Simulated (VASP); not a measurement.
Input of a VASP 6.6.1 run:

File INCAR:

```
SYSTEM = Nb
PREC = Accurate
ENCUT = 400
EDIFF = 1E-8
ISMEAR = -1
SIGMA = 0.03
LREAL = .False.
LASPH = .True.
NELM = 120
ALGO = Normal
ISIF = 2
LWAVE = .False.
LCHARG = .False.
GGA = CA
LEFG = .True.
NBANDS = 12
GGA_COMPAT = .False.
```

File KPOINTS:

```
Automatic mesh
0
Gamma
  13 13 13
  0 0 0
```

Contents of POSCAR:

```
Nb
1.0
    0.0000000000      2.0938500000      2.1150000000
    2.0938500000      0.0000000000      2.1150000000
    2.0938500000      2.0938500000      0.0000000000
Nb
1
Direct
    0.0000000000      0.0000000000      0.0000000000
```

Potentials or basis: VASP PAW LDA potentials, release 64 (Nb_sv).

Command:

```console
$ cat potpaw_LDA.64/Nb_sv/POTCAR > POTCAR
$ mpirun -np 1 vasp_std > vasp.out
```

What does it give for the band gap on the k mesh?

Zero (an odd number of electrons rules out a gap without spin polarisation).

What does it give for the pressure?

-8.0 GPa.

Electric field gradients, principal values (V/Å²):
```csv
atom,least,middle,greatest (by size)
1 Nb,4.392,4.392,-8.784
```

Caveat: the cell differs from its parent crystal (equal xx and yy strain of -1 %); the cell stands under tension; without QUAD_EFG the Cq values of the log hold for a quadrupole moment of 1 mb, not for the nuclei.

The VASP run behind this took 37 s of wall time on one MPI rank of Intel Xeon 8481C. The host was shared with other jobs, which can slow a run.
